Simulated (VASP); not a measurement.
A run of VASP 6.6.1:

File INCAR:

```
SYSTEM = Hf
PREC = Accurate
ENCUT = 520
EDIFF = 1E-7
ISMEAR = 1
SIGMA = 0.1
LREAL = Auto
LASPH = .TRUE.
NELM = 100
ALGO = Normal
ISIF = 2
LWAVE = .FALSE.
LCHARG = .FALSE.
GGA = PE
NBANDS = 204
LUSENCCL = .FALSE.
```

KPOINTS

```
Automatic mesh
0
G
  3 3 3
  0 0 0
```

File POSCAR:

```
Hf
1.0
    9.6169400360      0.0000000000      0.0000000000
   -4.8084700180      8.3285143778      0.0000000000
    0.0000000000      0.0000000000     10.1215442020
Hf
36
Direct
    0.1111111111      0.2222222222      0.1250000000
    0.2222222222      0.1111111111      0.3750000000
    0.1111111111      0.2222222222      0.6250000000
    0.2222222222      0.1111111111      0.8750000000
    0.1111111111      0.5555555556      0.1250000000
    0.2222222222      0.4444444444      0.3750000000
    0.1111111111      0.5555555556      0.6250000000
    0.2222222222      0.4444444444      0.8750000000
    0.1111111111      0.8888888889      0.1250000000
    0.2222222222      0.7777777778      0.3750000000
    0.1111111111      0.8888888889      0.6250000000
    0.2222222222      0.7777777778      0.8750000000
    0.4444444444      0.2222222222      0.1250000000
    0.5555555556      0.1111111111      0.3750000000
    0.4444444444      0.2222222222      0.6250000000
    0.5555555556      0.1111111111      0.8750000000
    0.4444444444      0.5555555556      0.1250000000
    0.5555555556      0.4444444444      0.3750000000
    0.4444444444      0.5555555556      0.6250000000
    0.5555555556      0.4444444444      0.8750000000
    0.4444444444      0.8888888889      0.1250000000
    0.5555555556      0.7777777778      0.3750000000
    0.4444444444      0.8888888889      0.6250000000
    0.5555555556      0.7777777778      0.8750000000
    0.7777777778      0.2222222222      0.1250000000
    0.8888888889      0.1111111111      0.3750000000
    0.7777777778      0.2222222222      0.6250000000
    0.8888888889      0.1111111111      0.8750000000
    0.7777777778      0.5555555556      0.1250000000
    0.8888888889      0.4444444444      0.3750000000
    0.7777777778      0.5555555556      0.6250000000
    0.8888888889      0.4444444444      0.8750000000
    0.7777777778      0.8888888889      0.1250000000
    0.8888888889      0.7777777778      0.3750000000
    0.7777777778      0.8888888889      0.6250000000
    0.8888888889      0.7777777778      0.8750000000
```

Potentials or basis: VASP PAW PBE potentials, release 64 (Hf_pv).

Launch:

```bash
$ cat potpaw_PBE.64/Hf_pv/POTCAR > POTCAR
$ mpirun -np 1 vasp_std > vasp.out
```

Hardware: 1 × NVIDIA H100 80GB with 1 thread of AMD EPYC 7R13 Processor (Zen 3) (shared host).

Question: How long does it take, and how much memory?

Answer: Run time: 4.7 min on 1 × NVIDIA H100 80GB with 1 thread of AMD EPYC 7R13 Processor (Zen 3), on a shared host, peak memory 2 GiB. Counts: scf iterations 16, k points 6.
